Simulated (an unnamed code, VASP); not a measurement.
# Two plane-wave programs on Y

```
CELL_PARAMETERS angstrom
3.65354 0.00000 0.00000
-1.82677 3.16406 0.00000
0.00000 0.00000 5.69886
ATOMIC_POSITIONS crystal
Y 0.33333 0.66667 0.25000
Y 0.66667 0.33333 0.75000
```

Alike in both runs: task single point; functional PBE; k mesh 10 × 10 × 6; occupations gaussian, width 0.01 eV; no spin polarisation.

|  | VASP | unnamed code |
| --- | --- | --- |
| version | VASP 6.6.1 | unnamed code |
| potentials or method | VASP PAW PBE potentials, release 64 (Y_sv) | plane waves (420 eV) with PAW, scalar-relativistic |
| plane-wave cutoff (eV) | 520 | 420 |
| valence electrons in the cell | 22 | 22 |

```csv
,VASP,unnamed code,unnamed code less VASP
pressure (GPa),-0.3,-0.2,+0.11
"traceless stress, the component that is largest in VASP (GPa)",-0.44,-0.44,-0.003
```

Run times:

|  | VASP | unnamed code |
| --- | --- | --- |
| wall time | not given | 4.2 s |
| run on | 1 core | 1 thread |
| processor | Intel Xeon 8259CL | Intel Xeon Platinum 8259CL (Skylake/Cascade Lake) |
| launch command | `mpirun -np 1 vasp_std > vasp.out` | `dft run input.yaml --threads 1 --pin off --max-ram 3584MiB --backend cpu --events-out ev --progress --plain --runs-dir out` |

Each run was timed once on a host shared with other jobs, which can slow it. A run may also have computed things that aren't shown. The unnamed code was a development build. These times show the scale of the cost.
